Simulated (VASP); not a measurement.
# RbIr (Fm-3m) in VASP: further runs

Runs on RbIr. Level: PBE. Tasks: single point.

All numbers are computed with VASP 6.6.1; they aren't measurements. Logs are shortened: lines on timing, memory, paths and dates and some standing lists are left out, and cuts for length are marked.

### Step 1. The cell of the first run

Symmetry: Fm-3m, No. 225, cubic system. Conventional cell: a = 6.402 Å, b = 6.402 Å, c = 6.402 Å, α = 90.00°, β = 90.00°, γ = 90.00°. Within 4.2 Å of Rb (site symmetry m-3m) lie 6 Ir at 3.20 Å. Within 4.2 Å of Ir (site symmetry m-3m) lie 6 Rb at 3.20 Å.

### Step 2. Single point, PBE

Input file INCAR:

```
PREC = Accurate ; ENCUT = 500
EDIFF = 1E-6 ; ISMEAR = -1
SIGMA = 0.1 ; LREAL = False
LASPH = True ; NELM = 120
ALGO = Normal ; ISIF = 2
LWAVE = False ; LCHARG = True
GGA = PE ; LELF = True
LVHAR = True ; NBANDS = 16
GGA_COMPAT = False
```

Input file KPOINTS:

```
regular mesh
0
Gamma
  5 5 5
```

Input file POSCAR:

```
RbIr
1.0
    0.0000000000      3.2008448900      3.2008448900
    3.2008448900      0.0000000000      3.2008448900
    3.2008448900      3.2008448900      0.0000000000
Rb Ir
1 1
Direct
    0.0000000000      0.0000000000      0.0000000000
    0.5000000000      0.5000000000      0.5000000000
```

Potentials or basis: VASP PAW PBE potentials, release 64 (Rb_sv, Ir).

Command:

```
> cat potpaw_PBE.64/Rb_sv/POTCAR potpaw_PBE.64/Ir/POTCAR > POTCAR
> mpirun -np 1 vasp_std > vasp.out
```

OUTCAR:

```text
PREC = Accurate
   ENCUT = 500
   EDIFF = 1E-6
   ISMEAR = -1
   LREAL = False
   LASPH = True
   NELM = 120
   ISIF = 2
   GGA = PE

 ion  position               nearest neighbor table
   1  0.000  0.000  0.000-   2 3.20   2 3.20   2 3.20   2 3.20   2 3.20   2 3.20
   2  0.500  0.500  0.500-   1 3.20   1 3.20   1 3.20   1 3.20   1 3.20   1 3.20

  LATTYP: Found a face centered cubic cell.
 ALAT       =     6.4016897800

  Lattice vectors:

 A1 = (   0.0000000000,   3.2008448900,   3.2008448900)
 A2 = (   3.2008448900,   0.0000000000,   3.2008448900)
 A3 = (   3.2008448900,   3.2008448900,   0.0000000000)

Analysis of symmetry for initial positions (statically):
=====================================================================
 Subroutine PRICEL returns:
 Original cell was already a primitive cell.

 Routine SETGRP: Setting up the symmetry group for a
 face centered cubic supercell.

 Subroutine GETGRP returns: Found 48 space group operations
 (whereof 48 operations were pure point group operations)
 out of a pool of 48 trial point group operations.

The static configuration has the point symmetry O_h .

Analysis of symmetry for dynamics (positions and initial velocities):
=====================================================================
 Subroutine PRICEL returns:
 Original cell was already a primitive cell.

 Routine SETGRP: Setting up the symmetry group for a
 face centered cubic supercell.

 Subroutine GETGRP returns: Found 48 space group operations
 (whereof 48 operations were pure point group operations)
 out of a pool of 48 trial point group operations.

The dynamic configuration has the point symmetry O_h .

 Subroutine INISYM returns: Found 48 space group operations
 (whereof 48 operations are pure point group operations),
 and found     1 'primitive' translations

----------------------------------------------------------------------------------------

                                     Primitive cell

  volume of cell :      65.5879

  direct lattice vectors                    reciprocal lattice vectors
     0.000000000  3.200844890  3.200844890    -0.156208756  0.156208756  0.156208756
     3.200844890  0.000000000  3.200844890     0.156208756 -0.156208756  0.156208756
     3.200844890  3.200844890  0.000000000     0.156208756  0.156208756 -0.156208756

  length of vectors
     4.526678254  4.526678254  4.526678254     0.270561503  0.270561503  0.270561503

  position of ions in fractional coordinates (direct lattice)
     0.000000000  0.000000000  0.000000000
     0.500000000  0.500000000  0.500000000

  ion indices of the primitive-cell ions
   primitive index   ion index
                 1           1
                 2           2

----------------------------------------------------------------------------------------

 KPOINTS: regular mesh

Automatic generation of k-mesh.
 Grid dimensions read from file:
 generate k-points for:    5    5    5

 Generating k-lattice:

  Cartesian coordinates                     Fractional coordinates (reciprocal lattice)
    -0.031241751  0.031241751  0.031241751     0.200000000  0.000000000  0.000000000
     0.031241751 -0.031241751  0.031241751     0.000000000  0.200000000  0.000000000
     0.031241751  0.031241751 -0.031241751     0.000000000  0.000000000  0.200000000

  Length of vectors
     0.054112301  0.054112301  0.054112301

  Shift w.r.t. Gamma in fractional coordinates (k-lattice)
     0.000000000  0.000000000  0.000000000

 Subroutine IBZKPT returns following result:
 ===========================================

 Found     10 irreducible k-points:

 Following reciprocal coordinates:
            Coordinates               Weight
  0.000000  0.000000  0.000000      1.000000
  0.200000  0.000000  0.000000      8.000000
  0.400000  0.000000  0.000000      8.000000
  0.200000  0.200000  0.000000      6.000000
  0.400000  0.200000  0.000000     24.000000
 -0.400000  0.200000  0.000000     24.000000
 -0.200000  0.200000  0.000000     12.000000
  0.400000  0.400000  0.000000      6.000000
 -0.400000  0.400000  0.000000     12.000000
 -0.400000  0.400000  0.200000     24.000000
   k-points           NKPTS =     10   k-points in BZ     NKDIM =     10   number of bands    NBANDS=     16
   number of dos      NEDOS =    301   number of ions     NIONS =      2
   total plane-waves  NPLWV =  46656
   dimension x,y,z NGX =    36 NGY =   36 NGZ =   36
   dimension x,y,z NGXF=    72 NGYF=   72 NGZF=   72
   ions per type =               1   1
   NGX,Y,Z   is equivalent  to a cutoff of  13.22, 13.22, 13.22 a.u.
   NGXF,Y,Z  is equivalent  to a cutoff of  26.44, 26.44, 26.44 a.u.
 SYSTEM =  unknown system
   PREC   = accura    normal or accurate (medium, high low for compatibility)
   ISTART =      0    job   : 0-new  1-cont  2-samecut
   ICHARG =      2    charge: 1-file 2-atom 10-const
   ISPIN  =      1    spin polarized calculation?
   LNONCOLLINEAR =      F non collinear calculations
   LSORBIT =      F    spin-orbit coupling
   LASPH  =      T    aspherical Exc in radial PAW
   ENCUT  =  500.0 eV  36.75 Ry    6.06 a.u.   8.25  8.25  8.25*2*pi/ulx,y,z
   NELM   =    120;   NELMIN=  2; NELMDL= -5     # of ELM steps
   EDIFF  = 0.1E-05   stopping-criterion for ELM
   LREAL  =      F    real-space projection
   EDIFFG = 0.1E-04   stopping-criterion for IOM
   NSW    =      0    number of steps for IOM
   IBRION =     -1    ionic relax: 0-MD 1-quasi-New 2-CG
   NFREE  =      0    steps in history (QN), initial steepest desc. (CG)
   ISIF   =      2    stress and relaxation
   ISYM   =      2    0-nonsym 1-usesym 2-fastsym
   POTIM  = 0.5000    time-step for ionic-motion
   TEBEG  =    0.0;   TEEND  =   0.0 temperature during run
   PSTRESS=    0.0 pullay stress
   NELECT =      18.0000    total number of electrons
   NUPDOWN=      -1.0000    fix difference up-down
   EMIN   =  10.00;   EMAX   =-10.00  energy-range for DOS
   EFERMI =   0.00;   METHOD = LEGACY
   ISMEAR =    -1;   SIGMA  =   0.10  broadening in eV -4-tet -1-fermi 0-gaus
   EFERMI_NEDOS =   21; number of points for ismear=-14 and -15
   IALGO  =     38    algorithm
   IMIX   =      4    mixing-type and parameters
     AMIX     =   0.40;   BMIX     =  1.00
     AMIX_MAG =   1.60;   BMIX_MAG =  1.00
  volume/ion in A,a.u.               =      32.79       221.30
  Fermi-wavevector in a.u.,A,eV,Ry     =   1.063876  2.010434 15.399513  1.131832
  Thomas-Fermi vector in A             =   2.199376
   LORBIT       =      0    0 simple, 1 ext, 2 COOP (PROOUT), +10 PAW based schemes
   GGA     = PE    functional components
   LHFCALC =     F    Hartree Fock is set to
   AEXX    =    0.0000 exact exchange contribution
   IVDW    =     0    specifies the selected vdW correction
   LEPSILON=     F    determine dielectric tensor
   LRPA    =     F    only Hartree local field effects (RPA)
 non-spin polarized calculation
  energy-cutoff  :      500.00
  volume of cell :       65.59
 maximum number of plane-waves:      1687
 NGX is ok and might be reduce to    36

 number of electron      17.9999999 magnetization

 Free energy of the ion-electron system (eV)
  ---------------------------------------------------
  ext. energy  EPLUGINS =         0.00000000
  ---------------------------------------------------
  free energy    TOTEN  =        -5.02786759 eV

  energy without entropy =       -4.72375843  energy(sigma->0) =       -4.87581301

 E-fermi :   0.7580     XC(G=0):  -8.7996

 val. band max:        0.7481547992   @ k =  -0.4000   0.2000   0.0000
 cond. band min:       0.8175132681   @ k =  -0.4000   0.4000   0.2000
 fundamental gap:      0.0693584689
 Fermi energy:         0.7580119639

 k-point     1 :       0.0000    0.0000    0.0000
  band No.  band energies     occupation
      1     -24.8880      2.00000
      2      -8.9572      2.00000
      3      -8.9572      2.00000
      4      -8.9572      2.00000
      5      -1.9651      2.00000
      6       0.0858      1.99760
      7       0.0858      1.99760
      8       0.1216      1.99656
      9       0.1216      1.99656
     10       0.1216      1.99656
     11       8.5789      0.00000
     12       8.5789      0.00000
     13       8.5789      0.00000
     14       9.4154      0.00000
     15       9.4154      0.00000
     16       9.4154      0.00000

 k-point     2 :       0.2000    0.0000    0.0000
  band No.  band energies     occupation
      1     -24.8792      2.00000
      2      -9.1293      2.00000
      3      -8.9951      2.00000
      4      -8.9951      2.00000
      5      -1.2963      2.00000
      6       0.1619      1.99486
      7       0.2537      1.98718
      8       0.2537      1.98718
      9       0.3002      1.97965
     10       0.3002      1.97965
     11       5.9361      0.00000
     12       7.2012      0.00000
     13       7.2012      0.00000
     14       9.1373      0.00000
     15       9.1779      0.00000
     16       9.1779      0.00000

 k-point     3 :       0.4000    0.0000    0.0000
  band No.  band energies     occupation
      1     -24.8648      2.00000
      2      -9.3799      2.00000
      3      -9.0550      2.00000
      4      -9.0550      2.00000
      5       0.0265      1.99867
      6       0.4830      1.87986
      7       0.4830      1.87986
      8       0.6159      1.61088
      9       0.7098      1.23673
     10       0.7098      1.23673
     11       3.0604      0.00000
     12       5.6952      0.00000
     13       5.6952      0.00000
     14       9.4516      0.00000
     15       9.6543      0.00000
     16       9.6543      0.00000

 k-point     4 :       0.2000    0.2000    0.0000
  band No.  band energies     occupation
      1     -24.8768      2.00000
      2      -9.1511      2.00000
      3      -9.0035      2.00000
      4      -9.0035      2.00000
      5      -1.2303      2.00000
      6      -0.0396      1.99931
      7       0.1675      1.99457
      8       0.3897      1.95094
      9       0.3897      1.95094
     10       0.5410      1.79509
     11       5.5411      0.00000
     12       7.2553      0.00000
     13       7.2553      0.00000
     14       7.5578      0.00000
     15      10.8859      0.00000
     16      11.0785      0.00000

 k-point     5 :       0.4000    0.2000    0.0000
  band No.  band energies     occupation
      1     -24.8653      2.00000
      2      -9.2920      2.00000
      3      -9.0780      2.00000
      4      -9.0530      2.00000
      5      -0.2996      1.99995
      6       0.0041      1.99894
      7       0.4006      1.94546
      8       0.5298      1.81469
      9       0.6049      1.64421
     10       0.8625      0.52041
     11       3.8657      0.00000
     12       5.7864      0.00000
     13       6.3922      0.00000
     14       8.4037      0.00000
     15      10.3317      0.00000
     16      10.3831      0.00000

 k-point     6 :      -0.4000    0.2000    0.0000
  band No.  band energies     occupation
      1     -24.8605      2.00000
      2      -9.3445      2.00000
      3      -9.1257      2.00000
      4      -9.0749      2.00000
      5       0.1490      1.99548
      6       0.4052      1.94293
      7       0.4325      1.92568
      8       0.5703      1.73450
      9       0.7482      1.04925
     10       1.0300      0.12358
     11       3.0592      0.00000
     12       5.1098      0.00000
     13       5.7639      0.00000
     14       9.2939      0.00000
     15       9.5857      0.00000
     16      10.3806      0.00000

 k-point     7 :      -0.2000    0.2000    0.0000
  band No.  band energies     occupation
      1     -24.8691      2.00000
      2      -9.2627      2.00000
      3      -9.0603      2.00000
      4      -9.0396      2.00000
      5      -0.5456      2.00000
      6       0.1804      1.99382
      7       0.3756      1.95728
      8       0.3855      1.95291
      9       0.6441      1.51500
     10       0.6647      1.43562
     11       4.3390      0.00000
     12       5.7719      0.00000
     13       6.2297      0.00000
     14       8.8461      0.00000
     15       9.9662      0.00000
     16      10.8508      0.00000

 k-point     8 :       0.4000    0.4000    0.0000
  band No.  band energies     occupation
      1     -24.8614      2.00000
      2      -9.2849      2.00000
      3      -9.0718      2.00000
      4      -9.0718      2.00000
      5      -0.3526      1.99997
      6      -0.2867      1.99994
      7       0.3035      1.97898
      8       0.6516      1.48685
      9       0.7312      1.13304
     10       0.7312      1.13304
     11       4.0068      0.00000
     12       6.9752      0.00000
     13       6.9752      0.00000
     14       7.0091      0.00000
     15      10.9884      0.00000
     16      10.9884      0.00000

 k-point     9 :      -0.4000    0.4000    0.0000
  band No.  band energies     occupation
      1     -24.8585      2.00000
      2      -9.2529      2.00000
      3      -9.1701      2.00000
      4      -9.0853      2.00000
      5      -0.1273      1.99971
      6       0.1653      1.99468
      7       0.4374      1.92212
      8       0.4827      1.88016
      9       0.6400      1.53008
     10       0.7243      1.16679
     11       4.2605      0.00000
     12       5.1235      0.00000
     13       6.5405      0.00000
     14       8.1141      0.00000
     15      10.1940      0.00000
     16      10.8959      0.00000

 k-point    10 :      -0.4000    0.4000    0.2000
  band No.  band energies     occupation
      1     -24.8593      2.00000
      2      -9.2668      2.00000
      3      -9.1446      2.00000
      4      -9.1130      2.00000
      5       0.0883      1.99753
      6       0.0997      1.99724
      7       0.4000      1.94577
      8       0.5557      1.76650
      9       0.7208      1.18404
     10       0.8175      0.71097
     11       3.9740      0.00000
     12       5.1657      0.00000
     13       5.6851      0.00000
     14       9.0023      0.00000
     15       9.7556      0.00000
     16      10.9533      0.00000

------------------------ aborting loop because EDIFF is reached ----------------------------------------

  FORCE on cell =-STRESS in cart. coord.  units (eV):
  Direction    XX          YY          ZZ          XY          YZ          ZX
  --------------------------------------------------------------------------------------
  -------------------------------------------------------------------------------------
  Total        0.9207891      0.9207891      0.9207891      0.0000000     -0.0000000      0.0000000
  in kB       22.4929723     22.4929723     22.4929723      0.0000000     -0.0000000      0.0000000
  external PRESSURE =      22.4929723 kB  Pullay stress =       0.0000000 kB

 VOLUME and BASIS-vectors are now :
 -----------------------------------------------------------------------------
  energy-cutoff  :      500.00
  volume of cell :       65.59
      direct lattice vectors                 reciprocal lattice vectors
     0.000000000  3.200844890  3.200844890    -0.156208756  0.156208756  0.156208756
     3.200844890  0.000000000  3.200844890     0.156208756 -0.156208756  0.156208756
     3.200844890  3.200844890  0.000000000     0.156208756  0.156208756 -0.156208756

 POSITION                                       TOTAL-FORCE (eV/Angst)
 -----------------------------------------------------------------------------------
      0.00000      0.00000      0.00000         0.000000     -0.000000     -0.000000
      3.20084      3.20084      3.20084         0.000000      0.000000      0.000000
 -----------------------------------------------------------------------------------
    total drift:                                0.000000      0.000000      0.000000

  FREE ENERGIE OF THE ION-ELECTRON SYSTEM (eV)
  ---------------------------------------------------
  free  energy   TOTEN  =        -5.0278675948 eV

  energy  without entropy=       -4.7237584334  energy(sigma->0) =       -4.87581301
```

Run time: 29 s. Hardware: 1 thread of Intel Xeon 8481C, shared host; peak memory 0.2 GiB.

What came out:

| Property | Result |
| --- | --- |
| Free energy | -5.0279 eV |
| Pressure | 2.2 GPa |
| Band gap on the k mesh | zero (bands 9 and 10 overlap by 0.63 eV) |

Levels at points of the mesh, in eV from the Fermi level:
| k point | band 8 | band 9 | band 10 | band 11 | band 12 | band 13 |
| --- | --- | --- | --- | --- | --- | --- |
| (0.00, 0.00, 0.00) | -0.64 | -0.64 | -0.64 | 7.82 | 7.82 | 7.82 |

Caveat: spin-orbit coupling is left out, which moves the levels of the heavy elements.

### Step 3. Single point, PBE, non-collinear spin, zero start, spin-orbit coupling

Input file INCAR:

```
PREC     = Accurate       # precision mode
ENCUT    = 500            # plane-wave cutoff, eV
EDIFF    = 1E-6           # SCF threshold, eV
ISMEAR   = -1             # smearing method
SIGMA    = 0.1            # smearing width, eV
LREAL    = F              # projectors in reciprocal space
LASPH    = T              # aspherical terms in the spheres
NELM     = 200            # most SCF steps
ALGO     = Normal         # electronic algorithm
ISIF     = 2              # what is computed and relaxed
LWAVE    = F              # write WAVECAR
LCHARG   = F              # write CHGCAR
MAGMOM   = 0 0 0 0 0 0    # initial moments
LORBIT   = 11             # projections on sites
LSORBIT  = T              # spin-orbit coupling
GGA_COMPAT= F            
LORBMOM  = T            
LMAXMIX  = 4              # l up to which the mixer works
GGA      = PE             # functional
NBANDS   = 30             # bands
```

KPOINTS is that of step 2.

POSCAR is that of step 2.

Potentials or basis: VASP PAW PBE potentials, release 64 (Rb_sv, Ir).

Command:

```
> cat potpaw_PBE.64/Rb_sv/POTCAR potpaw_PBE.64/Ir/POTCAR > POTCAR
> mpirun -np 1 vasp_ncl > vasp.out
```

Wall time 2.3 min (1 thread of Intel Xeon 8481C, shared host); peak memory 0.38 GiB.

Results (log left out):

```yaml
Free_energy: -5.7720 eV
Pressure: 4.0 GPa
Net_moment: 0.00 μB per cell
Valence_electrons_inside_the_program's_atomic_spheres: Rb 7.34; Ir 7.75
```

Moments on the atoms (μB; x, y, z):
```
Rb  0.00 0.00 0.00
Ir  0.00 0.00 0.00
```

Caveat: the cell stands under pressure.

The gap in the log of VASP goes by the Fermi energy; the results here count the filled bands.